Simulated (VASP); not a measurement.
# GaN in VASP: single point with PBEsol

Aim: the single point of GaN with PBEsol.

Everything below comes from runs of VASP 6.6.1. Logs are shortened: lines on timing, memory, paths and dates and some standing lists are left out, and cuts for length are marked.

## 1. The cell of the first run

The cell holds a slab with vacuum, 2 atoms: a = 3.148 Å, b = 3.148 Å, c = 21.320 Å, α = 90.00°, β = 90.00°, γ = 120.00°.

## 2. Single point, PBEsol, non-collinear spin, zero start, spin-orbit coupling

INCAR

```
PREC     = Accurate       # precision mode
ENCUT    = 520            # plane-wave cutoff, eV
EDIFF    = 1E-6           # SCF threshold, eV
ISMEAR   = 0              # smearing method
SIGMA    = 0.04           # smearing width, eV
LREAL    = False          # projectors in reciprocal space
LASPH    = True           # aspherical terms in the spheres
NELM     = 200            # most SCF steps
ALGO     = Normal         # electronic algorithm
ISIF     = 2              # what is computed and relaxed
LWAVE    = False          # write WAVECAR
LCHARG   = False          # write CHGCAR
MAGMOM   = 0 0 0 0 0 0    # initial moments
LORBIT   = 11             # projections on sites
LSORBIT  = True           # spin-orbit coupling
GGA_COMPAT= False        
LORBMOM  = True         
LDIPOL   = True         
IDIPOL   = 3            
DIPOL    = 0.5 0.5 0.640
GGA      = PS             # functional
NBANDS   = 30             # bands
NELMDL   = -8
```

KPOINTS

```
Automatic mesh
0
Gamma
  12 12 1
```

POSCAR

```
GaN
1.0
    3.1478354560      0.0000000000      0.0000000000
   -1.5739177280      2.7261054719      0.0000000000
    0.0000000000      0.0000000000     21.3200000000
Ga N
1 1
Direct
    0.3333333333      0.6666666667      0.6388188184
    0.0000000000      0.0000000000      0.6406569268
```

Potentials or basis: VASP PAW PBE potentials, release 64 (Ga_d, N).

Command:

```console
$ cat potpaw_PBE.64/Ga_d/POTCAR potpaw_PBE.64/N/POTCAR > POTCAR
$ mpirun -np 1 vasp_ncl > vasp.out
```

OUTCAR:

```text
PREC = Accurate
   ENCUT = 520
   EDIFF = 1E-6
   ISMEAR = 0
   LREAL = False
   LASPH = True
   NELM = 200
   ISIF = 2
   LORBIT = 11
   LSORBIT = True
   GGA = PS
   NELMDL = -8

 ion  position               nearest neighbor table
   1  0.333  0.667  0.639-   2 1.82   2 1.82   2 1.82
   2  0.000  0.000  0.641-   1 1.82   1 1.82   1 1.82

  LATTYP: Found a hexagonal cell.
 ALAT       =     3.1478354560
 C/A-ratio  =     6.7729080182

  Lattice vectors:

 A1 = (   3.1478354560,   0.0000000000,   0.0000000000)
 A2 = (  -1.5739177280,   2.7261054719,   0.0000000000)
 A3 = (   0.0000000000,   0.0000000000,  21.3200000000)

Analysis of symmetry for initial positions (statically):
=====================================================================
 Subroutine PRICEL returns:
 Original cell was already a primitive cell.

 Routine SETGRP: Setting up the symmetry group for a
 hexagonal supercell.

 Subroutine GETGRP returns: Found  6 space group operations
 (whereof  6 operations were pure point group operations)
 out of a pool of 24 trial point group operations.

The static configuration has the point symmetry C_3v.

Analysis of symmetry for dynamics (positions and initial velocities):
=====================================================================
 Subroutine PRICEL returns:
 Original cell was already a primitive cell.

 Routine SETGRP: Setting up the symmetry group for a
 hexagonal supercell.

 Subroutine GETGRP returns: Found  6 space group operations
 (whereof  6 operations were pure point group operations)
 out of a pool of 24 trial point group operations.

The dynamic configuration has the point symmetry C_3v.

Analysis of structural, dynamic, and magnetic symmetry:
=====================================================================
 Subroutine PRICEL returns:
 Original cell was already a primitive cell.

 Routine SETGRP: Setting up the symmetry group for a
 hexagonal supercell.

 Subroutine GETGRP returns: Found  6 space group operations
 (whereof  6 operations were pure point group operations)
 out of a pool of 24 trial point group operations.

The overall configuration has the point symmetry C_3v.

 Subroutine INISYM returns: Found  6 space group operations
 (whereof  6 operations are pure point group operations),
 and found     1 'primitive' translations

----------------------------------------------------------------------------------------

                                     Primitive cell

  volume of cell :     182.9540

  direct lattice vectors                    reciprocal lattice vectors
     3.147835456  0.000000000  0.000000000     0.317678612  0.183411832  0.000000000
    -1.573917728  2.726105472  0.000000000     0.000000000  0.366823665  0.000000000
     0.000000000  0.000000000 21.320000000     0.000000000  0.000000000  0.046904315

  length of vectors
     3.147835456  3.147835456 21.320000000     0.366823665  0.366823665  0.046904315

  position of ions in fractional coordinates (direct lattice)
     0.333333333  0.666666667  0.638818818
     0.000000000  0.000000000  0.640656927

  ion indices of the primitive-cell ions
   primitive index   ion index
                 1           1
                 2           2

----------------------------------------------------------------------------------------

 KPOINTS: Automatic mesh

Automatic generation of k-mesh.
 Grid dimensions read from file:
 generate k-points for:   12   12    1

 Generating k-lattice:

  Cartesian coordinates                     Fractional coordinates (reciprocal lattice)
     0.026473218  0.015284319  0.000000000     0.083333333  0.000000000  0.000000000
     0.000000000  0.030568639  0.000000000     0.000000000  0.083333333  0.000000000
[... 105 lines left out ...]
 dipolmoment           0.000000      0.000000      0.011414 electrons x Angstroem

 Free energy of the ion-electron system (eV)
  ---------------------------------------------------
  ext. energy  EPLUGINS =         0.00000000
  ---------------------------------------------------
  free energy    TOTEN  =       -12.24652446 eV

  energy without entropy =      -12.24652446  energy(sigma->0) =      -12.24652446

 E-fermi :  -3.8903     XC(G=0):  -2.1010

 val. band max:       -4.1078814461   @ k =   0.3333   0.3333   0.0000
 cond. band min:      -1.5941504071   @ k =   0.0000   0.0000   0.0000
 fundamental gap:      2.5137310390
 Fermi energy:        -3.8903292715

 k-point     1 :       0.0000    0.0000    0.0000
  band No.  band energies     occupation
      1     -19.6110      1.00000
      2     -19.6110      1.00000
      3     -17.6129      1.00000
      4     -17.6129      1.00000
      5     -17.2317      1.00000
      6     -17.2317      1.00000
[... 781 lines left out ...]
     29       4.9616      0.00000
     30       4.9824      0.00000

 [... further k-points ...]

------------------------ aborting loop because EDIFF is reached ----------------------------------------

 vacuum level on the upper side and lower side of the slab       (xc-potential included)        -0.062        -0.299

  FORCE on cell =-STRESS in cart. coord.  units (eV):
  Direction    XX          YY          ZZ          XY          YZ          ZX
  --------------------------------------------------------------------------------------
  -------------------------------------------------------------------------------------
  Total        1.1638244      1.1638244     -0.0207298      0.0000000      0.0000000      0.0000000
  in kB       10.1919240     10.1919240     -0.1815361      0.0000000      0.0000000      0.0000000
  external PRESSURE =       6.7341039 kB  Pullay stress =       0.0000000 kB

 VOLUME and BASIS-vectors are now :
 -----------------------------------------------------------------------------
  energy-cutoff  :      520.00
  volume of cell :      182.95
      direct lattice vectors                 reciprocal lattice vectors
     3.147835456  0.000000000  0.000000000     0.317678612  0.183411832  0.000000000
    -1.573917728  2.726105472  0.000000000     0.000000000  0.366823665  0.000000000
     0.000000000  0.000000000 21.320000000     0.000000000  0.000000000  0.046904315

 POSITION                                       TOTAL-FORCE (eV/Angst)
 -----------------------------------------------------------------------------------
     -0.00000      1.81740     13.61962         0.000000     -0.000000      0.140177
      0.00000      0.00000     13.65881        -0.000000      0.000000     -0.140177
 -----------------------------------------------------------------------------------
    total drift:                               -0.000005      0.000003      0.000140

  FREE ENERGIE OF THE ION-ELECTRON SYSTEM (eV)
  ---------------------------------------------------
  free  energy   TOTEN  =       -12.2465244583 eV

  energy  without entropy=      -12.2465244583  energy(sigma->0) =      -12.24652446

 vacuum level on the upper side and lower side of the slab         1.215         0.973

 orbital moment (x)

 # of ion     p       d       tot
 ----------------------------------------
  1        -0.000  -0.000  -0.000
  2         0.000   0.000   0.000
 ----------------------------------------
           -0.000  -0.000  -0.000

 orbital moment (y)

 # of ion     p       d       tot
 ----------------------------------------
  1        -0.000   0.000   0.000
  2         0.000   0.000   0.000
 ----------------------------------------
            0.000   0.000   0.000

 orbital moment (z)

 # of ion     p       d       tot
 ----------------------------------------
  1         0.000  -0.000  -0.000
  2        -0.000   0.000  -0.000
 ----------------------------------------
           -0.000  -0.000  -0.000

 Spin-Orbit-Coupling matrix elements

 Ion:    1  E_soc:     -0.0116085
 l=   1
     0.0000000    -0.0010194    -0.0012137
    -0.0010194     0.0000000    -0.0010194
    -0.0012137    -0.0010194     0.0000000
 l=   2
     0.0000000    -0.0001657     0.0000000    -0.0001657    -0.0006830
    -0.0001657     0.0000000    -0.0005227    -0.0001606    -0.0001657
     0.0000000    -0.0005227     0.0000000    -0.0005227     0.0000000
    -0.0001657    -0.0001606    -0.0005227     0.0000000    -0.0001657
    -0.0006830    -0.0001657     0.0000000    -0.0001657     0.0000000
 l=   3
     0.0000000     0.0000000     0.0000000     0.0000000     0.0000000     0.0000000     0.0000000
     0.0000000     0.0000000     0.0000000     0.0000000     0.0000000     0.0000000     0.0000000
     0.0000000     0.0000000     0.0000000     0.0000000     0.0000000     0.0000000     0.0000000
     0.0000000     0.0000000     0.0000000     0.0000000     0.0000000     0.0000000     0.0000000
     0.0000000     0.0000000     0.0000000     0.0000000     0.0000000     0.0000000     0.0000000
     0.0000000     0.0000000     0.0000000     0.0000000     0.0000000     0.0000000     0.0000000
     0.0000000     0.0000000     0.0000000     0.0000000     0.0000000     0.0000000     0.0000000

 Ion:    2  E_soc:     -0.0001071
 l=   1
     0.0000000    -0.0000189    -0.0000157
    -0.0000189     0.0000000    -0.0000189
    -0.0000157    -0.0000189     0.0000000
 l=   2
     0.0000000     0.0000000     0.0000000     0.0000000     0.0000000
     0.0000000     0.0000000     0.0000000     0.0000000     0.0000000
     0.0000000     0.0000000     0.0000000     0.0000000     0.0000000
     0.0000000     0.0000000     0.0000000     0.0000000     0.0000000
     0.0000000     0.0000000     0.0000000     0.0000000     0.0000000
 l=   3
     0.0000000     0.0000000     0.0000000     0.0000000     0.0000000     0.0000000     0.0000000
     0.0000000     0.0000000     0.0000000     0.0000000     0.0000000     0.0000000     0.0000000
     0.0000000     0.0000000     0.0000000     0.0000000     0.0000000     0.0000000     0.0000000
     0.0000000     0.0000000     0.0000000     0.0000000     0.0000000     0.0000000     0.0000000
     0.0000000     0.0000000     0.0000000     0.0000000     0.0000000     0.0000000     0.0000000
     0.0000000     0.0000000     0.0000000     0.0000000     0.0000000     0.0000000     0.0000000
     0.0000000     0.0000000     0.0000000     0.0000000     0.0000000     0.0000000     0.0000000

 total charge

# of ion       s       p       d       tot
------------------------------------------
    1        0.852   0.975  10.191  12.018
    2        1.214   2.541   0.000   3.755
--------------------------------------------------
tot          2.065   3.517  10.191  15.773

 magnetization (x)

# of ion       s       p       d       tot
------------------------------------------
    1        0.000   0.000   0.000   0.000
    2        0.000   0.000   0.000   0.000
--------------------------------------------------
tot          0.000   0.000   0.000   0.000

 magnetization (y)

# of ion       s       p       d       tot
------------------------------------------
    1        0.000  -0.000   0.000  -0.000
    2        0.000   0.000   0.000   0.000
--------------------------------------------------
tot          0.000  -0.000   0.000  -0.000

 magnetization (z)

# of ion       s       p       d       tot
------------------------------------------
    1       -0.000   0.000  -0.000  -0.000
    2        0.000  -0.000   0.000  -0.000
--------------------------------------------------
tot          0.000  -0.000  -0.000  -0.000
```

Wall time 22 min (1 thread of Intel Xeon 8259CL, shared host); peak memory 0.79 GiB.

Results:

```yaml
Free_energy: -12.2465 eV
Largest_force: 0.140 eV/Å
Net_moment: 0.00 μB per cell
Valence_electrons_inside_the_program's_atomic_spheres: Ga 12.02; N 3.75
```

Forces in eV/Å, atoms in the order of the input:
```
Ga   0.000  0.000  0.140
N    0.000  0.000 -0.140
```

Moments on the atoms (μB; x, y, z):
```
Ga  0.00 0.00 0.00
N   0.00 0.00 0.00
```

Caveat: the PAW data sets were made with another functional, which shifts forces and pressure a little.
